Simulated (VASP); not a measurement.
# SiC in VASP: single point with PBE

Aim: the single point of SiC with PBE.

Program: VASP 6.6.1. These are calculated values, not measurements. Logs are shortened: lines on timing, memory, paths and dates and some standing lists are left out, and cuts for length are marked.

**1. The cell of the first run**

The cell holds a slab with vacuum, 26 atoms: a = 3.097 Å, b = 4.380 Å, c = 32.582 Å, α = 90.00°, β = 90.00°, γ = 90.00°.

**2. Single point, PBE**

INCAR

```
SYSTEM = SiC
ALGO = Normal
DIPOL = 0.5 0.5 0.500
EDIFF = 1E-6
ENCUT = 520
GGA = PE
GGA_COMPAT = .FALSE.
IDIPOL = 3
ISIF = 2
ISMEAR = 0
LASPH = .TRUE.
LCHARG = .FALSE.
LDIPOL = .TRUE.
LREAL = .FALSE.
LWAVE = .FALSE.
NBANDS = 71
NELM = 120
NELMDL = -8
PREC = Accurate
SIGMA = 0.03
```

KPOINTS

```
k-points
0
G
  5 4 1
  0 0 0
```

POSCAR

```
SiC
1.0
    3.0969470689      0.0000000000      0.0000000000
    0.0000000000      4.3797444984      0.0000000000
    0.0000000000      0.0000000000     32.5816687516
Si C
13 13
Direct
    0.0000000000      0.0454444234      0.2226214647
    0.5000000000      0.4959662705      0.2607242330
    0.0000000000     -0.0006421184      0.3102682480
    0.5000000000      0.4966216430      0.3573447961
    0.0000000000     -0.0024940347      0.4049805411
    0.5000000000      0.4971790712      0.4524762940
    0.0000000000     -0.0026212006      0.5000001074
    0.5000000000      0.4971791114      0.5475239416
    0.0000000000     -0.0024941266      0.5950196920
    0.5000000000      0.4966215288      0.6426554361
    0.0000000000     -0.0006421829      0.6897319875
    0.5000000000      0.4959662006      0.7392760024
    0.0000000000      0.0454444718      0.7773787792
    0.5000000000      0.2398797236      0.2151848178
    1.0000000000      0.7403377668      0.2619564065
    0.5000000000      0.2493740985      0.3097793517
    0.0000000000      0.7465716240      0.3574462237
    0.5000000000      0.2473144070      0.4049740386
    0.0000000000      0.7471271206      0.4524681277
    0.5000000000      0.2472615233      0.5000001253
    0.0000000000      0.7471271071      0.5475320874
    0.5000000000      0.2473143544      0.5950262052
    0.0000000000      0.7465715871      0.6425540134
    0.5000000000      0.2493740380      0.6902208903
    0.0000000000      0.7403377693      0.7380438455
    0.5000000000      0.2398798229      0.7848154269
```

Potentials or basis: VASP PAW PBE potentials, release 64 (Si, C).

On the command line:

```console
$ cat potpaw_PBE.64/Si/POTCAR potpaw_PBE.64/C/POTCAR > POTCAR
$ mpirun -np 1 vasp_std > vasp.out
```

OUTCAR:

```text
SYSTEM = SiC
   EDIFF = 1E-6
   ENCUT = 520
   GGA = PE
   ISIF = 2
   ISMEAR = 0
   LASPH = .TRUE.
   LREAL = .FALSE.
   NELM = 120
   NELMDL = -8
   PREC = Accurate

 ion  position               nearest neighbor table
   1  0.000  0.045  0.223-  14 1.78  14 1.78  15 1.85   2 2.80   2 2.80   3 2.86   2 3.12   2 3.12

   2  0.500  0.496  0.261-  14 1.86  15 1.88  15 1.88  16 1.93   1 2.80   1 2.80   1 3.12   1 3.12
                             3 3.12   3 3.12   3 3.14   3 3.14   4 3.15
   3  0.000  0.999  0.310-  17 1.89  16 1.90  16 1.90  15 1.94   1 2.86   4 3.08   4 3.08   5 3.09
                             4 3.10   4 3.10   2 3.12   2 3.12   2 3.14   2 3.14
   4  0.500  0.497  0.357-  16 1.89  17 1.90  17 1.90  18 1.90   3 3.08   3 3.08   5 3.10   5 3.10
                             3 3.10   3 3.10   6 3.10   5 3.10   5 3.10   2 3.15
   5  0.000  0.998  0.405-  18 1.90  18 1.90  19 1.90  17 1.90   3 3.09   6 3.10   6 3.10   7 3.10
                             4 3.10   4 3.10   6 3.10   6 3.10   4 3.10   4 3.10
   6  0.500  0.497  0.452-  18 1.90  20 1.90  19 1.90  19 1.90   5 3.10   5 3.10   7 3.10   7 3.10
                             8 3.10   5 3.10   5 3.10   7 3.10   7 3.10   4 3.10
   7  0.000  0.997  0.500-  20 1.90  20 1.90  19 1.90  21 1.90   5 3.10   9 3.10   6 3.10   6 3.10
                             8 3.10   8 3.10   6 3.10   6 3.10   8 3.10   8 3.10
   8  0.500  0.497  0.548-  22 1.90  20 1.90  21 1.90  21 1.90   9 3.10   9 3.10   7 3.10   7 3.10
                             6 3.10   9 3.10   9 3.10   7 3.10   7 3.10  10 3.10
   9  0.000  0.998  0.595-  22 1.90  22 1.90  21 1.90  23 1.90  11 3.09   8 3.10   8 3.10   7 3.10
                            10 3.10  10 3.10   8 3.10   8 3.10  10 3.10  10 3.10
  10  0.500  0.497  0.643-  24 1.89  23 1.90  23 1.90  22 1.90  11 3.08  11 3.08   9 3.10   9 3.10
                            11 3.10  11 3.10   8 3.10   9 3.10   9 3.10  12 3.15
  11  0.000  0.999  0.690-  23 1.89  24 1.90  24 1.90  25 1.94  13 2.86  10 3.08  10 3.08   9 3.09
                            10 3.10  10 3.10  12 3.12  12 3.12  12 3.14  12 3.14
  12  0.500  0.496  0.739-  26 1.86  25 1.88  25 1.88  24 1.93  13 2.80  13 2.80  13 3.12  13 3.12
                            11 3.12  11 3.12  11 3.14  11 3.14  10 3.15
  13  0.000  0.045  0.777-  26 1.78  26 1.78  25 1.85  12 2.80  12 2.80  11 2.86  12 3.12  12 3.12

  14  0.500  0.240  0.215-   1 1.78   1 1.78   2 1.86
  15  0.000  0.740  0.262-   1 1.85   2 1.88   2 1.88   3 1.94
  16  0.500  0.249  0.310-   4 1.89   3 1.90   3 1.90   2 1.93
  17  0.000  0.747  0.357-   3 1.89   4 1.90   4 1.90   5 1.90
  18  0.500  0.247  0.405-   6 1.90   5 1.90   5 1.90   4 1.90
  19  0.000  0.747  0.452-   6 1.90   6 1.90   5 1.90   7 1.90
  20  0.500  0.247  0.500-   7 1.90   7 1.90   8 1.90   6 1.90
  21  0.000  0.747  0.548-   8 1.90   8 1.90   9 1.90   7 1.90
  22  0.500  0.247  0.595-   8 1.90   9 1.90   9 1.90  10 1.90
  23  0.000  0.747  0.643-  11 1.89  10 1.90  10 1.90   9 1.90
  24  0.500  0.249  0.690-  10 1.89  11 1.90  11 1.90  12 1.93
  25  0.000  0.740  0.738-  13 1.85  12 1.88  12 1.88  11 1.94
  26  0.500  0.240  0.785-  13 1.78  13 1.78  12 1.86

  LATTYP: Found a simple orthorhombic cell.
 ALAT       =     3.0969470689
 B/A-ratio  =     1.4142135467
 C/A-ratio  =    10.5205765635

  Lattice vectors:

 A1 = (   3.0969470689,   0.0000000000,   0.0000000000)
 A2 = (   0.0000000000,   4.3797444984,   0.0000000000)
 A3 = (   0.0000000000,   0.0000000000,  32.5816687516)

Analysis of symmetry for initial positions (statically):
=====================================================================
 Subroutine PRICEL returns:
 Original cell was already a primitive cell.

 Routine SETGRP: Setting up the symmetry group for a
 simple orthorhombic supercell.

 Subroutine GETGRP returns: Found  4 space group operations
 (whereof  4 operations were pure point group operations)
 out of a pool of  8 trial point group operations.

The static configuration has the point symmetry C_2v.

Analysis of symmetry for dynamics (positions and initial velocities):
=====================================================================
 Subroutine PRICEL returns:
 Original cell was already a primitive cell.

 Routine SETGRP: Setting up the symmetry group for a
 simple orthorhombic supercell.

 Subroutine GETGRP returns: Found  4 space group operations
 (whereof  4 operations were pure point group operations)
 out of a pool of  8 trial point group operations.

The dynamic configuration has the point symmetry C_2v.

 Subroutine INISYM returns: Found  4 space group operations
 (whereof  4 operations are pure point group operations),
 and found     1 'primitive' translations

----------------------------------------------------------------------------------------

[... 89 lines left out ...]

 Subroutine IBZKPT returns following result:
 ===========================================

 Found      9 irreducible k-points:

 Following reciprocal coordinates:
            Coordinates               Weight
  0.000000  0.000000  0.000000      1.000000
  0.200000  0.000000  0.000000      2.000000
  0.400000  0.000000  0.000000      2.000000
  0.000000  0.250000  0.000000      2.000000
  0.200000  0.250000  0.000000      4.000000
  0.400000  0.250000  0.000000      4.000000
  0.000000  0.500000  0.000000      1.000000
  0.200000  0.500000  0.000000      2.000000
  0.400000  0.500000  0.000000      2.000000
   k-points           NKPTS =      9   k-points in BZ     NKDIM =      9   number of bands    NBANDS=     71
   number of dos      NEDOS =    301   number of ions     NIONS =     26
   total plane-waves  NPLWV = 216000
   dimension x,y,z NGX =    24 NGY =   36 NGZ =  250
   dimension x,y,z NGXF=    48 NGYF=   72 NGZF=  500
   ions per type =              13  13
   NGX,Y,Z   is equivalent  to a cutoff of  12.88, 13.66, 12.76 a.u.
   NGXF,Y,Z  is equivalent  to a cutoff of  25.77, 27.33, 25.51 a.u.
 SYSTEM =  SiC
   PREC   = accura    normal or accurate (medium, high low for compatibility)
   ISTART =      0    job   : 0-new  1-cont  2-samecut
   ICHARG =      2    charge: 1-file 2-atom 10-const
   ISPIN  =      1    spin polarized calculation?
   LNONCOLLINEAR =      F non collinear calculations
   LSORBIT =      F    spin-orbit coupling
   LASPH  =      T    aspherical Exc in radial PAW
   ENCUT  =  520.0 eV  38.22 Ry    6.18 a.u.   5.76  8.14 60.58*2*pi/ulx,y,z
   NELM   =    120;   NELMIN=  2; NELMDL= -8     # of ELM steps
   EDIFF  = 0.1E-05   stopping-criterion for ELM
   LREAL  =      F    real-space projection
   EDIFFG = 0.1E-04   stopping-criterion for IOM
   NSW    =      0    number of steps for IOM
   IBRION =     -1    ionic relax: 0-MD 1-quasi-New 2-CG
   NFREE  =      0    steps in history (QN), initial steepest desc. (CG)
   ISIF   =      2    stress and relaxation
   ISYM   =      2    0-nonsym 1-usesym 2-fastsym
   POTIM  = 0.5000    time-step for ionic-motion
   TEBEG  =    0.0;   TEEND  =   0.0 temperature during run
   PSTRESS=    0.0 pullay stress
   NELECT =     104.0000    total number of electrons
   NUPDOWN=      -1.0000    fix difference up-down
   EMIN   =  10.00;   EMAX   =-10.00  energy-range for DOS
   EFERMI =   0.00;   METHOD = LEGACY
   ISMEAR =     0;   SIGMA  =   0.03  broadening in eV -4-tet -1-fermi 0-gaus
   EFERMI_NEDOS =   21; number of points for ismear=-14 and -15
   IALGO  =     38    algorithm
   IMIX   =      4    mixing-type and parameters
     AMIX     =   0.40;   BMIX     =  1.00
     AMIX_MAG =   1.60;   BMIX_MAG =  1.00
  volume/ion in A,a.u.               =      17.00       114.70
  Fermi-wavevector in a.u.,A,eV,Ry     =   1.010727  1.909998 13.899298  1.021570
  Thomas-Fermi vector in A             =   2.143734
   LORBIT       =      0    0 simple, 1 ext, 2 COOP (PROOUT), +10 PAW based schemes
   GGA     = PE    functional components
   LHFCALC =     F    Hartree Fock is set to
   AEXX    =    0.0000 exact exchange contribution
   IVDW    =     0    specifies the selected vdW correction
   LEPSILON=     F    determine dielectric tensor
   LRPA    =     F    only Hartree local field effects (RPA)
 non-spin polarized calculation
 Gauss-broadening in eV      SIGMA  =   0.03
  energy-cutoff  :      520.00
  volume of cell :      441.93
 maximum number of plane-waves:     11944
 NGX is ok and might be reduce to    24
   NGX = 11   NGY = 17   NGZ =121

 number of electron     103.9999991 magnetization

 dipolmoment           0.000000      0.000000     -0.000407 electrons x Angstroem

 Free energy of the ion-electron system (eV)
  ---------------------------------------------------
  ext. energy  EPLUGINS =         0.00000000
  ---------------------------------------------------
  free energy    TOTEN  =      -190.81192151 eV

  energy without entropy =     -190.81192151  energy(sigma->0) =     -190.81192151

 E-fermi :   3.2368     XC(G=0):  -7.4758

 val. band max:        3.0570066898   @ k =   0.4000   0.5000   0.0000
 cond. band min:       4.0043945658   @ k =   0.4000   0.0000   0.0000
 fundamental gap:      0.9473878760
 Fermi energy:         3.2367512034

 k-point     1 :       0.0000    0.0000    0.0000
  band No.  band energies     occupation
      1     -12.6508      2.00000
      2     -12.4723      2.00000
      3     -12.1680      2.00000
      4     -11.7257      2.00000
      5     -11.1333      2.00000
      6     -10.4024      2.00000
[... 592 lines left out ...]
     63       8.2187      0.00000
     64       8.4613      0.00000
 [bands above 64 left out]

------------------------ aborting loop because EDIFF is reached ----------------------------------------

 vacuum level on the upper side and lower side of the slab       (xc-potential included)        -0.141        -0.135

  FORCE on cell =-STRESS in cart. coord.  units (eV):
  Direction    XX          YY          ZZ          XY          YZ          ZX
  --------------------------------------------------------------------------------------
  -------------------------------------------------------------------------------------
  Total        1.3103022      1.6052600     -0.0389753      0.0000000      0.0000000      0.0000000
  in kB        4.7503560      5.8196930     -0.1413007      0.0000000      0.0000000      0.0000000
  external PRESSURE =       3.4762494 kB  Pullay stress =       0.0000000 kB

 VOLUME and BASIS-vectors are now :
 -----------------------------------------------------------------------------
  energy-cutoff  :      520.00
  volume of cell :      441.93
      direct lattice vectors                 reciprocal lattice vectors
     3.096947069  0.000000000  0.000000000     0.322898641  0.000000000  0.000000000
     0.000000000  4.379744498  0.000000000     0.000000000  0.228323821  0.000000000
     0.000000000  0.000000000 32.581668752     0.000000000  0.000000000  0.030692105

 POSITION                                       TOTAL-FORCE (eV/Angst)
 -----------------------------------------------------------------------------------
      0.00000      0.19903      7.25338         0.000000      0.026928     -0.007652
      1.54847      2.17221      8.49483        -0.000000      0.028300      0.020582
      0.00000      4.37693     10.10906        -0.000000     -0.004869      0.004692
      1.54847      2.17508     11.64289        -0.000000     -0.003414     -0.016672
      0.00000      4.36882     13.19494        -0.000000      0.006655     -0.002708
      1.54847      2.17752     14.74243        -0.000000      0.000911     -0.000239
[... 18 lines left out ...]
      0.00000      3.24249     24.04670        -0.000000     -0.023110      0.009994
      1.54847      1.05061     25.57060        -0.000000     -0.029765      0.007604
 -----------------------------------------------------------------------------------
    total drift:                                0.000000     -0.000110     -0.044701

  FREE ENERGIE OF THE ION-ELECTRON SYSTEM (eV)
  ---------------------------------------------------
  free  energy   TOTEN  =      -190.8119215075 eV

  energy  without entropy=     -190.8119215075  energy(sigma->0) =     -190.81192151

 vacuum level on the upper side and lower side of the slab         8.503         8.509
```

Wall time 13 min (1 thread of Oxide Virtual Turin-like, shared host); peak memory 0.56 GiB.

What came out:

```yaml
Free_energy: -190.8119 eV
Largest_force: 0.035 eV/Å
Band_gap_on_the_k_mesh: 0.95 eV (least direct gap 1.45 eV)
```

Forces on the atoms (eV/Å):
```
Si   0.000  0.027 -0.008
Si   0.000  0.028  0.021
Si   0.000 -0.005  0.005
Si   0.000 -0.003 -0.017
Si   0.000  0.007 -0.003
Si   0.000  0.001  0.000
Si   0.000 -0.001  0.000
Si   0.000  0.001  0.000
Si   0.000  0.007  0.003
Si   0.000 -0.003  0.017
Si   0.000 -0.005 -0.005
Si   0.000  0.028 -0.021
Si   0.000  0.027  0.008
C    0.000 -0.030 -0.008
C    0.000 -0.023 -0.010
C    0.000 -0.001  0.013
C    0.000  0.001 -0.007
C    0.000 -0.001  0.012
C    0.000 -0.001  0.000
C    0.000 -0.001  0.000
C    0.000 -0.001  0.000
C    0.000 -0.001 -0.012
C    0.000  0.001  0.007
C    0.000 -0.001 -0.013
C    0.000 -0.023  0.010
C    0.000 -0.030  0.008
```
